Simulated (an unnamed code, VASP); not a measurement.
**One calculation of AlN, two programs**

Contents of POSCAR:

```
AlN
1.0
   -0.0610761100      2.0385470802      2.0385470802
    2.0385470802     -0.0610761100      2.0385470802
    2.0385470802      2.0385470802     -0.0610761100
Al N
1 1
Direct
    0.0000000000      0.0000000000      0.0000000000
    0.5000000000      0.5000000000      0.5000000000
```

INCAR.step1

```
  PREC = Accurate
  ENCUT = 520
  ISMEAR = 0
  SIGMA = 0.01
  LREAL = F
  LASPH = T
  NELM = 80
  NBANDS = 11
  GGA = PE
  ALGO = Normal
  EDIFF = 1E-4
  LWAVE = T
  LCHARG = F
```

The input INCAR.step2:

```
  PREC = Accurate
  ENCUT = 520
  EDIFF = 1E-6
  ISMEAR = 0
  SIGMA = 0.01
  LREAL = F
  LASPH = T
  NELM = 80
  ALGO = Normal
  ISIF = 2
  LWAVE = F
  LCHARG = F
  METAGGA = R2SCAN
  LMIXTAU = T
  NBANDS = 11
  ISTART = 1
```

The input KPOINTS:

```
Automatic mesh
0
Gamma
  10 10 10
```

Input for the unnamed code:

```yaml
crystal:
  lattice:
    - [-0.06107611, 2.0385470802, 2.0385470802]
    - [2.0385470802, -0.06107611, 2.0385470802]
    - [2.0385470802, 2.0385470802, -0.06107611]
  atoms:
    - { symbol: Al, position: [0.0, 0.0, 0.0] }
    - { symbol: "N", position: [0.5, 0.5, 0.5] }
kpoints:
  mp_grid: { grid: [10, 10, 10] }
  band_path:
    path:
      - [0.0, 0.0, 0.0]
      - [0.5, 0.0, 0.5]
      - [0.625, 0.25, 0.625]
      - [0.375, 0.375, 0.75]
      - [0.5, 0.5, 0.5]
      - [0.5, 0.25, 0.75]
      - [0.0, 0.5, 0.5]
    npoints: 1
hamiltonian:
  xc: r2scan
scf:
  occupations: { method: fixed }
  n_extra_bands: 4
output:
  forces: true
  stress: true
  eigenvalues: true
```

Change from the starting cell: epitaxial_111 strain +4.0%.

Alike in both runs: task single point; functional r2SCAN; k mesh 10 × 10 × 10; no spin polarisation.

```csv
,VASP,unnamed code
version,VASP 6.6.1,unnamed code
potentials or method,"VASP PAW PBE potentials, release 64 (Al, N)","plane waves, PAW"
plane-wave cutoff (eV),520,500
occupations,"gaussian, width 0.01 eV",fixed
valence electrons in the cell,8,8
```

The unnamed code gave:

- gap on the k mesh at the Fermi level (eV): 4.26
- pressure (GPa): -17.3
- traceless stress, the component that is largest in VASP (GPa): 8.65

Q: What did VASP give for the same quantities?

A: gap on the k mesh at the Fermi level (eV): 4.26; pressure (GPa): -18.1; traceless stress, the component that is largest in VASP (GPa): 8.66.

VASP's potentials were made for PBE, not for r2SCAN.

Cost of the runs:

- unnamed code: 1.4 s of wall time on 2 threads of an AMD EPYC 7R13 (Zen 3), started by `dft run input.yaml --threads 2 --pin off --max-ram 29491MiB --backend cpu --events-out ev --progress --plain --runs-dir out`.

Each time is that of a single run on a host shared with other jobs, which can slow it. A time includes anything else that the run computed. The unnamed code was a development build. These times show the scale of the cost.
